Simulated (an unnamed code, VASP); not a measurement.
Two plane-wave programs on Zn

File INCAR:

```
PREC     = Accurate       # precision mode
ENCUT    = 520            # plane-wave cutoff, eV
EDIFF    = 1E-7           # SCF threshold, eV
ISMEAR   = 0              # smearing method
SIGMA    = 0.15           # smearing width, eV
LREAL    = F              # projectors in reciprocal space
LASPH    = T              # aspherical terms in the spheres
NELM     = 100            # most SCF steps
ALGO     = Fast           # electronic algorithm
ISIF     = 2              # what is computed and relaxed
LWAVE    = F              # write WAVECAR
LCHARG   = F              # write CHGCAR
NBANDS   = 12             # bands
```

File KPOINTS:

```
Automatic mesh
0
Gamma
  22 22 22
```

The input POSCAR:

```
Zn
1.0
   -1.7347875725      1.5384994602      1.5384994602
    1.5384994602     -1.7347875725      1.5384994602
    1.5384994602      1.5384994602     -1.7347875725
Zn
1
Direct
    0.0000000000      0.0000000000      0.0000000000
```

Input for the unnamed code:

```yaml
crystal:
  lattice:
    - [-1.7347875725, 1.5384994602, 1.5384994602]
    - [1.5384994602, -1.7347875725, 1.5384994602]
    - [1.5384994602, 1.5384994602, -1.7347875725]
  atoms:
    - { symbol: Zn, position: [0.0, 0.0, 0.0] }
basis:
  ecutwfc: 520.0
kpoints:
  mp_grid: { grid: [22, 22, 22] }
hamiltonian:
  xc: lda
  pseudopotentials: { kind: paw }
scf:
  occupations: { method: gaussian, width: 0.15 }
output:
  forces: true
  stress: true
  eigenvalues: true
```

Alike in both runs: task single point; functional LDA; k mesh 22 × 22 × 22; occupations gaussian, width 0.15 eV; no spin polarisation.

```csv
,VASP,unnamed code
version,VASP 6.6.1,unnamed code
potentials or method,"VASP PAW LDA potentials, release 64 (Zn)","scalar-relativistic, plane waves, PAW"
plane-wave cutoff (eV),520,520
valence electrons in the cell,12,12
```

```tsv
	VASP	unnamed code	unnamed code less VASP
gap on the k mesh at the Fermi level (eV)	none	none	-
pressure (GPa)	2.7	2.0	-0.75
traceless stress, the component that is largest in VASP (GPa)	7.64	7.34	-0.297
```

LDA's correlation is that of Perdew and Zunger in VASP and of Perdew and Wang (1992) in the unnamed code. A gap of «none» marks a metal or a gap that the smearing closes.

How long it took:

- unnamed code: 22 s of wall time on 1 thread of an Arm Neoverse N1, started by `dft run input.yaml --threads 1 --pin off --max-ram 2048MiB --backend cpu --events-out ev --progress --plain --runs-dir out`.

Each run was timed once on a host shared with other jobs, which can slow it. A run may also have computed things that aren't shown. The unnamed code was a development build. These times show the scale of the cost.
